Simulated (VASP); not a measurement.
Write the native input for VASP 6.6.1 that does the following.

* Task: single point
* Functional: PBE
* Potentials or basis: VASP PAW PBE potentials, release 64 (H)
* Cutoff: 520 eV
* k mesh: 1 × 1 × 1
* Occupations: fermi-dirac, width 0.01 eV
* Spin: no spin polarisation
* Dipole correction: no
* Further INCAR settings: ALGO = Normal; EDIFF = 1e-06; NBANDS = 8

The structure of H2 lies in POSCAR:

```
H
1.0
   12.0000000000      0.0000000000      0.0000000000
    0.0000000000     12.3000000000      0.0000000000
    0.0000000000      0.0000000000     12.6000000000
H
2
Direct
    0.5000000000      0.5000000000      0.4702380952
    0.5000000000      0.5000000000      0.5297619048
```

The input as run:

INCAR

```
SYSTEM = H
PREC     = Accurate       ! precision mode
ENCUT    = 520            ! plane-wave cutoff, eV
EDIFF    = 1E-6           ! SCF threshold, eV
ISMEAR   = -1             ! smearing method
SIGMA    = 0.01           ! smearing width, eV
LREAL    = .False.        ! projectors in reciprocal space
LASPH    = .True.         ! aspherical terms in the spheres
NELM     = 60             ! most SCF steps
ALGO     = Normal         ! electronic algorithm
ISIF     = 2              ! what is computed and relaxed
LWAVE    = .False.        ! write WAVECAR
LCHARG   = .False.        ! write CHGCAR
GGA      = PE             ! functional
NBANDS   = 8              ! bands
```

KPOINTS

```
regular mesh
0
Gamma
  1 1 1
  0 0 0
```

Potentials or basis: VASP PAW PBE potentials, release 64 (H).

The run is started by

```bash
$ cat potpaw_PBE.64/H/POTCAR > POTCAR
$ mpirun -np 1 vasp_gam > vasp.out
```

Results of the run:

```yaml
Gap_between_the_frontier_levels: 10.21 eV
```

Wall time 3.5 min on 1 thread of AMD EPYC 7R13 (shared host), peak memory 1.1 GiB.
